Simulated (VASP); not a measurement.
A run of VASP 6.6.1:

INCAR

```
SYSTEM = Si16B
PREC = Accurate
ENCUT = 520
EDIFF = 1E-6
ISMEAR = -1
SIGMA = 0.05
LREAL = Auto
LASPH = .TRUE.
NELM = 150
ALGO = Normal
ISIF = 2
LWAVE = .FALSE.
LCHARG = .FALSE.
ISPIN = 2
MAGMOM = 0 0 0 0 0 0 0 0 0 0 0 0 0 0 0 0 1
LORBIT = 11
GGA = PE
NBANDS = 52
```

KPOINTS

```
Automatic mesh
0
G
  2 2 2
  0 0 0
```

File POSCAR:

```
Si16B
1.0
    0.0000000000      5.4300000000      5.4300000000
    5.4300000000      0.0000000000      5.4300000000
    5.4300000000      5.4300000000      0.0000000000
Si B
16 1
Direct
   -0.0027956588     -0.0027194013     -0.0017434368
    0.1183208690      0.1193042231      0.1295657848
   -0.0057204248     -0.0049111647      0.5042992730
    0.1207220566      0.1209710717      0.6262196984
    0.0032922964      0.4934910916     -0.0011974009
    0.1238039171      0.6126784906      0.1340668837
   -0.0021328153      0.4943842464      0.5077539650
    0.1255726090      0.6207983106      0.6266801081
    0.4922662018      0.0037965935     -0.0013822498
    0.6133757985      0.1219523722      0.1341151515
    0.4941440258     -0.0021683873      0.5076565950
    0.6199764041      0.1260532445      0.6265745272
    0.5073221664      0.5056086243      0.0018722968
    0.6309577141      0.6316531125      0.1342485780
    0.4983480998      0.4987831231      0.5061716153
    0.6251309571      0.6251209297      0.6257422308
    0.7934721831      0.7908277193      0.1775567800
```

Potentials or basis: VASP PAW PBE potentials, release 64 (Si, B).

Launch:

```console
$ cat potpaw_PBE.64/Si/POTCAR potpaw_PBE.64/B/POTCAR > POTCAR
$ mpirun -np 1 vasp_std > vasp.out
```

Hardware: 1 thread of Intel(R) Xeon(R) Platinum 8488C (Sapphire Rapids) (shared host).

Question: Estimate the wall time of this run.

Answer: Wall time 5.6 min on 1 thread of Intel(R) Xeon(R) Platinum 8488C (Sapphire Rapids), on a shared host, peak memory 0.7 GiB. Counts: scf iterations 16, k points 8.
